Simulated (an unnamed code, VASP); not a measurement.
**Two plane-wave programs on Hf3N4**

Contents of INCAR:

```
ALGO     = Normal         # electronic algorithm
EDIFF    = 1E-7           # SCF threshold, eV
EDIFFG   = -0.01          # ionic threshold
ENCUT    = 520            # plane-wave cutoff, eV
GGA      = PS             # functional
GGA_COMPAT= F            
IBRION   = 2              # ionic algorithm
ISIF     = 2              # what is computed and relaxed
ISMEAR   = 0              # smearing method
KPAR     = 4            
LASPH    = T              # aspherical terms in the spheres
LCHARG   = F              # write CHGCAR
LREAL    = F              # projectors in reciprocal space
LWAVE    = F              # write WAVECAR
NELM     = 120            # most SCF steps
NELMIN   = 4            
NSW      = 50             # ionic steps
PREC     = Accurate       # precision mode
SIGMA    = 0.02           # smearing width, eV
```

File KPOINTS:

```
k-points
0
Gamma
  6 6 6
```

Contents of POSCAR:

```
Hf3N4
1.0
   -3.4328579060      3.4328579060      3.4328579060
    3.4328579060     -3.4328579060      3.4328579060
    3.4328579060      3.4328579060     -3.4328579060
Hf N
6 8
Direct
    0.2500000000      0.6250000000      0.3750000000
    0.3750000000      0.2500000000      0.6250000000
    0.7500000000      0.8750000000      0.1250000000
    0.1250000000      0.7500000000      0.8750000000
    0.6250000000      0.3750000000      0.2500000000
    0.8750000000      0.1250000000      0.7500000000
    0.1268879045      0.1268879045      0.1268879045
    0.8731120955      0.5000000000      0.0000000000
    0.5000000000      0.0000000000      0.3731120955
    0.0000000000      0.8731120955      0.5000000000
    0.3731120955      0.5000000000      0.0000000000
    0.6268879045      0.6268879045      0.6268879045
    0.0000000000      0.3731120955      0.5000000000
    0.5000000000      0.0000000000      0.8731120955
```

Input for the unnamed code:

```yaml
crystal:
  lattice:
    - [-3.432857906, 3.432857906, 3.432857906]
    - [3.432857906, -3.432857906, 3.432857906]
    - [3.432857906, 3.432857906, -3.432857906]
  atoms:
    - { symbol: Hf, position: [0.25, 0.625, 0.375] }
    - { symbol: Hf, position: [0.375, 0.25, 0.625] }
    - { symbol: Hf, position: [0.75, 0.875, 0.125] }
    - { symbol: Hf, position: [0.125, 0.75, 0.875] }
    - { symbol: Hf, position: [0.625, 0.375, 0.25] }
    - { symbol: Hf, position: [0.875, 0.125, 0.75] }
    - { symbol: "N", position: [0.1268879045, 0.1268879045, 0.1268879045] }
    - { symbol: "N", position: [0.8731120955, 0.5, 0.0] }
    - { symbol: "N", position: [0.5, 0.0, 0.3731120955] }
    - { symbol: "N", position: [0.0, 0.8731120955, 0.5] }
    - { symbol: "N", position: [0.3731120955, 0.5, 0.0] }
    - { symbol: "N", position: [0.6268879045, 0.6268879045, 0.6268879045] }
    - { symbol: "N", position: [0.0, 0.3731120955, 0.5] }
    - { symbol: "N", position: [0.5, 0.0, 0.8731120955] }
basis:
  ecutwfc: 420
kpoints:
  mp_grid: { grid: [6, 6, 6] }
hamiltonian:
  xc: pbesol
scf:
  occupations: { method: gaussian, width: 0.02 }
output:
  forces: true
  stress: true
  eigenvalues: true
relax:
  adjacent_minimum: "off"
  f_tol: 0.01
  max_steps: 30
```

Alike in both runs: task relaxation of the atoms; functional PBEsol; k mesh 6 × 6 × 6; occupations gaussian, width 0.02 eV; no spin polarisation.

```csv
,VASP,unnamed code
version,VASP 6.6.1,unnamed code
potentials or method,"VASP PAW PBE potentials, release 64 (Hf_pv, N)","scalar-relativistic, plane waves, PAW"
plane-wave cutoff (eV),520,420
valence electrons in the cell,100,196
```

```tsv
	VASP	unnamed code	unnamed code less VASP
gap on the k mesh at the Fermi level, each at its own relaxed structure (eV)	1.12	1.08	-0.040
```

VASP's potentials were made for PBE, not for PBEsol. VASP's potentials hold 100 valence electrons a cell and the unnamed code's 196, so a difference there can come from the potentials and not from the codes. The unnamed code's warnings: stress scf threshold loose.

Neither program's run includes spin-orbit coupling.

Wall times: PBEsol relaxation in the unnamed code, 20 s on 4 threads of virtual AMD Turin (Zen 5). Each time covers all that its run computed. The hosts were shared, and the unnamed code was a development build.
